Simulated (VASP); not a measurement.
# TlPt (P4/mmm) in VASP: single point with r2SCAN

Aim: the single point of TlPt with r2SCAN.

Program: VASP 6.6.1. These are calculated values, not measurements. Logs are shortened: lines on timing, memory, paths and dates and some standing lists are left out, and cuts for length are marked.

**1. The cell of the first run**

Symmetry: P4/mmm, No. 123, tetragonal system. Conventional cell: a = 3.019 Å, b = 3.019 Å, c = 3.887 Å, α = 90.00°, β = 90.00°, γ = 90.00°. Tl (site symmetry 4/mmm) has 8 Pt at 2.89 Å and 6 Tl at 3.02 to 3.89 Å within 3.9 Å. Within 3.9 Å of Pt (site symmetry 4/mmm) lie 8 Tl at 2.89 Å and 6 Pt at 3.02 to 3.89 Å.

**2. Single point, r2SCAN**

File POSCAR:

```
TlPt
1.0
    3.0188330000      0.0000000000      0.0000000000
    0.0000000000      3.0188330000      0.0000000000
    0.0000000000      0.0000000000      3.8865820000
Tl Pt
1 1
Direct
    0.0000000000      0.0000000000      0.0000000000
    0.5000000000      0.5000000000      0.5000000000
```

File INCAR.step1:

```
PREC = Accurate
ENCUT = 550
ISMEAR = -1
SIGMA = 0.0412
LREAL = False
LASPH = True
NELM = 120
NBANDS = 18
GGA = PE
ALGO = Normal
EDIFF = 1E-5
LWAVE = True
LCHARG = False
GGA_COMPAT = False
```

File INCAR.step2:

```
PREC = Accurate
ENCUT = 550
EDIFF = 1E-6
ISMEAR = -1
SIGMA = 0.0412
LREAL = False
LASPH = True
NELM = 120
ALGO = Normal
ISIF = 2
LWAVE = False
LCHARG = True
METAGGA = R2SCAN
LMIXTAU = True
LELF = True
LVHAR = True
NBANDS = 18
ISTART = 1
GGA_COMPAT = False
```

File KPOINTS:

```
Automatic mesh
0
Gamma
  11 11 9
```

Potentials or basis: VASP PAW PBE potentials, release 64 (Tl_d, Pt).

Command:

```console
> cat potpaw_PBE.64/Tl_d/POTCAR potpaw_PBE.64/Pt/POTCAR > POTCAR
> cp INCAR.step1 INCAR
> mpirun -np 1 vasp_std > vasp.out
> cp INCAR.step2 INCAR
> mpirun -np 1 vasp_std > vasp.out
```

OUTCAR:

```text
PREC = Accurate
   ENCUT = 550
   EDIFF = 1E-6
   ISMEAR = -1
   LREAL = False
   LASPH = True
   NELM = 120
   ISIF = 2
   METAGGA = R2SCAN
   ISTART = 1

 ion  position               nearest neighbor table
   1  0.000  0.000  0.000-   2 2.89   2 2.89   2 2.89   2 2.89   2 2.89   2 2.89   2 2.89   2 2.89

   2  0.500  0.500  0.500-   1 2.89   1 2.89   1 2.89   1 2.89   1 2.89   1 2.89   1 2.89   1 2.89

  LATTYP: Found a simple tetragonal cell.
 ALAT       =     3.0188330000
 C/A-ratio  =     1.2874451816

  Lattice vectors:

 A1 = (   3.0188330000,   0.0000000000,   0.0000000000)
 A2 = (   0.0000000000,   3.0188330000,   0.0000000000)
 A3 = (   0.0000000000,   0.0000000000,   3.8865820000)

Analysis of symmetry for initial positions (statically):
=====================================================================
 Subroutine PRICEL returns:
 Original cell was already a primitive cell.

 Routine SETGRP: Setting up the symmetry group for a
 simple tetragonal supercell.

 Subroutine GETGRP returns: Found 16 space group operations
 (whereof 16 operations were pure point group operations)
 out of a pool of 16 trial point group operations.

The static configuration has the point symmetry D_4h.

Analysis of symmetry for dynamics (positions and initial velocities):
=====================================================================
 Subroutine PRICEL returns:
 Original cell was already a primitive cell.

 Routine SETGRP: Setting up the symmetry group for a
 simple tetragonal supercell.

 Subroutine GETGRP returns: Found 16 space group operations
 (whereof 16 operations were pure point group operations)
 out of a pool of 16 trial point group operations.

The dynamic configuration has the point symmetry D_4h.

 Subroutine INISYM returns: Found 16 space group operations
 (whereof 16 operations are pure point group operations),
 and found     1 'primitive' translations

----------------------------------------------------------------------------------------

                                     Primitive cell

  volume of cell :      35.4198

  direct lattice vectors                    reciprocal lattice vectors
     3.018833000  0.000000000  0.000000000     0.331253832  0.000000000  0.000000000
     0.000000000  3.018833000  0.000000000     0.000000000  0.331253832  0.000000000
     0.000000000  0.000000000  3.886582000     0.000000000  0.000000000  0.257295485

  length of vectors
     3.018833000  3.018833000  3.886582000     0.331253832  0.331253832  0.257295485

  position of ions in fractional coordinates (direct lattice)
     0.000000000  0.000000000  0.000000000
     0.500000000  0.500000000  0.500000000

  ion indices of the primitive-cell ions
   primitive index   ion index
                 1           1
                 2           2

----------------------------------------------------------------------------------------

 KPOINTS: Automatic mesh

Automatic generation of k-mesh.
 Grid dimensions read from file:
 generate k-points for:   11   11    9

 Generating k-lattice:

  Cartesian coordinates                     Fractional coordinates (reciprocal lattice)
     0.030113985  0.000000000  0.000000000     0.090909091  0.000000000  0.000000000
     0.000000000  0.030113985  0.000000000     0.000000000  0.090909091  0.000000000
     0.000000000  0.000000000  0.028588387     0.000000000  0.000000000  0.111111111

  Length of vectors
     0.030113985  0.030113985  0.028588387

  Shift w.r.t. Gamma in fractional coordinates (k-lattice)
     0.000000000  0.000000000  0.000000000

 Subroutine IBZKPT returns following result:
 ===========================================

 Found    105 irreducible k-points:

 Following reciprocal coordinates:
            Coordinates               Weight
  0.000000  0.000000  0.000000      1.000000
  0.090909  0.000000  0.000000      4.000000
  0.181818  0.000000  0.000000      4.000000
  0.272727  0.000000  0.000000      4.000000
  0.363636  0.000000  0.000000      4.000000
  0.454545  0.000000  0.000000      4.000000
[... 16 lines left out ...]
  0.090909  0.000000  0.111111      8.000000
  0.181818  0.000000  0.111111      8.000000
 [... further k-points ...]
   k-points           NKPTS =    105   k-points in BZ     NKDIM =    105   number of bands    NBANDS=     18
   number of dos      NEDOS =    301   number of ions     NIONS =      2
   total plane-waves  NPLWV =  17280
   dimension x,y,z NGX =    24 NGY =   24 NGZ =   30
   dimension x,y,z NGXF=    48 NGYF=   48 NGZF=   60
   ions per type =               1   1
   NGX,Y,Z   is equivalent  to a cutoff of  13.22, 13.22, 12.83 a.u.
   NGXF,Y,Z  is equivalent  to a cutoff of  26.43, 26.43, 25.66 a.u.
 SYSTEM =  unknown system
   PREC   = accura    normal or accurate (medium, high low for compatibility)
   ISTART =      1    job   : 0-new  1-cont  2-samecut
   ICHARG =      0    charge: 1-file 2-atom 10-const
   ISPIN  =      1    spin polarized calculation?
   LNONCOLLINEAR =      F non collinear calculations
   LSORBIT =      F    spin-orbit coupling
   LASPH  =      T    aspherical Exc in radial PAW
   ENCUT  =  550.0 eV  40.42 Ry    6.36 a.u.   5.77  5.77  7.43*2*pi/ulx,y,z
   NELM   =    120;   NELMIN=  2; NELMDL=  0     # of ELM steps
   EDIFF  = 0.1E-05   stopping-criterion for ELM
   LREAL  =      F    real-space projection
   EDIFFG = 0.1E-04   stopping-criterion for IOM
   NSW    =      0    number of steps for IOM
   IBRION =     -1    ionic relax: 0-MD 1-quasi-New 2-CG
   NFREE  =      0    steps in history (QN), initial steepest desc. (CG)
   ISIF   =      2    stress and relaxation
   ISYM   =      2    0-nonsym 1-usesym 2-fastsym
   POTIM  = 0.5000    time-step for ionic-motion
   TEBEG  =    0.0;   TEEND  =   0.0 temperature during run
   PSTRESS=    0.0 pullay stress
   NELECT =      23.0000    total number of electrons
   NUPDOWN=      -1.0000    fix difference up-down
   EMIN   =  10.00;   EMAX   =-10.00  energy-range for DOS
   EFERMI =   0.00;   METHOD = LEGACY
   ISMEAR =    -1;   SIGMA  =   0.04  broadening in eV -4-tet -1-fermi 0-gaus
   EFERMI_NEDOS =   21; number of points for ismear=-14 and -15
   IALGO  =     38    algorithm
   IMIX   =      4    mixing-type and parameters
     AMIX     =   0.40;   BMIX     =  1.00
     AMIX_MAG =   1.60;   BMIX_MAG =  1.00
  volume/ion in A,a.u.               =      17.71       119.51
  Fermi-wavevector in a.u.,A,eV,Ry     =   1.417649  2.678969 27.344026  2.009729
  Thomas-Fermi vector in A             =   2.538857
   LORBIT       =      0    0 simple, 1 ext, 2 COOP (PROOUT), +10 PAW based schemes
   METAGGA = R2SCAN    functional components
   LHFCALC =     F    Hartree Fock is set to
   AEXX    =    0.0000 exact exchange contribution
   IVDW    =     0    specifies the selected vdW correction
   LEPSILON=     F    determine dielectric tensor
   LRPA    =     F    only Hartree local field effects (RPA)
 non-spin polarized calculation
  energy-cutoff  :      550.00
  volume of cell :       35.42
 maximum number of plane-waves:      1053
 NGX is ok and might be reduce to    24

 number of electron      23.0000002 magnetization

 Free energy of the ion-electron system (eV)
  ---------------------------------------------------
  ext. energy  EPLUGINS =         0.00000000
  ---------------------------------------------------
  free energy    TOTEN  =      -104.27960743 eV

  energy without entropy =     -104.27072926  energy(sigma->0) =     -104.27516834

 E-fermi :  10.9710     XC(G=0): -13.6563

 val. band max:       10.9564912950   @ k =   0.4545   0.1818   0.1111
 cond. band min:      10.9798087941   @ k =   0.4545   0.1818   0.2222
 fundamental gap:      0.0233174991
 Fermi energy:        10.9709712040

 k-point     1 :       0.0000    0.0000    0.0000
  band No.  band energies     occupation
      1      -2.6590      2.00000
      2      -2.3318      2.00000
      3      -1.3843      2.00000
      4      -1.3843      2.00000
      5      -1.3657      2.00000
      6      -1.1277      2.00000
[... 10 lines left out ...]
     17      25.0297      0.00000
     18      26.3395      0.00000

 k-point     2 :       0.0909    0.0000    0.0000
  band No.  band energies     occupation
      1      -2.6041      2.00000
      2      -2.2513      2.00000
      3      -1.4301      2.00000
      4      -1.3727      2.00000
      5      -1.2201      2.00000
      6      -1.1652      2.00000
[... 10 lines left out ...]
     17      25.3397      0.00000
     18      26.6982      0.00000

 k-point     3 :       0.1818    0.0000    0.0000
  band No.  band energies     occupation
      1      -2.5020      2.00000
      2      -2.0226      2.00000
      3      -1.5505      2.00000
      4      -1.3415      2.00000
      5      -1.2642      2.00000
      6      -0.7392      2.00000
[... 10 lines left out ...]
     17      24.8872      0.00000
     18      26.1779      0.00000

 k-point     4 :       0.2727    0.0000    0.0000
  band No.  band energies     occupation
      1      -2.4075      2.00000
      2      -1.7438      2.00000
      3      -1.7033      2.00000
      4      -1.3908      2.00000
      5      -1.3001      2.00000
      6       0.1423      2.00000
[... 375 lines left out ...]
      4      -1.3793      2.00000
      5      -1.1994      2.00000
      6      -1.1251      2.00000
[... 10 lines left out ...]
     17      24.8893      0.00000
     18      26.4811      0.00000

 k-point    23 :       0.0909    0.0000    0.1111
  band No.  band energies     occupation
      1      -2.5969      2.00000
      2      -2.2293      2.00000
      3      -1.4479      2.00000
      4      -1.3700      2.00000
      5      -1.1630      2.00000
      6      -1.0348      2.00000
[... 10 lines left out ...]
     17      25.3358      0.00000
     18      26.2307      0.00000

 k-point    24 :       0.1818    0.0000    0.1111
  band No.  band energies     occupation
      1      -2.4964      2.00000
      2      -1.9997      2.00000
      3      -1.5848      2.00000
      4      -1.3472      2.00000
      5      -1.2609      2.00000
      6      -0.5535      2.00000
[... 10 lines left out ...]
     17      25.4554      0.00000
     18      25.4971      0.00000

 [... further k-points ...]
[... 5 lines left out ...]
  --------------------------------------------------------------------------------------
  -------------------------------------------------------------------------------------
  Total        3.1658371      3.1658371      2.4622598      0.0000000     -0.0000000      0.0000000
  in kB      143.2033355    143.2033355    111.3777492      0.0000000     -0.0000000      0.0000000
  external PRESSURE =     132.5948067 kB  Pullay stress =       0.0000000 kB

 VOLUME and BASIS-vectors are now :
 -----------------------------------------------------------------------------
  energy-cutoff  :      550.00
  volume of cell :       35.42
      direct lattice vectors                 reciprocal lattice vectors
     3.018833000  0.000000000  0.000000000     0.331253832  0.000000000  0.000000000
     0.000000000  3.018833000  0.000000000     0.000000000  0.331253832  0.000000000
     0.000000000  0.000000000  3.886582000     0.000000000  0.000000000  0.257295485

 POSITION                                       TOTAL-FORCE (eV/Angst)
 -----------------------------------------------------------------------------------
      0.00000      0.00000      0.00000         0.000000      0.000000      0.000000
      1.50942      1.50942      1.94329         0.000000      0.000000      0.000000
 -----------------------------------------------------------------------------------
    total drift:                                0.000000      0.000000     -0.000000

  FREE ENERGIE OF THE ION-ELECTRON SYSTEM (eV)
  ---------------------------------------------------
  free  energy   TOTEN  =      -104.2796074262 eV

  energy  without entropy=     -104.2707292620  energy(sigma->0) =     -104.27516834
```

It took 2 min on 1 thread of Intel Xeon (Emerald Rapids), shared host; peak memory 0.22 GiB.

What came out:

```
Free energy            : -104.2796 eV
Pressure               : 13.3 GPa
Band gap on the k mesh : zero (an odd number of electrons rules out a gap without spin polarisation)
```

Stress tensor (GPa, compression positive):
```
14.32  0.00  0.00
 0.00 14.32  0.00
 0.00  0.00 11.14
```

Caveat: the cell stands under pressure; the PAW data sets were made with another functional, which shifts forces and pressure a little; spin-orbit coupling is left out, which moves the levels of the heavy elements.

The gap in the log of VASP goes by the Fermi energy; the results here count the filled bands.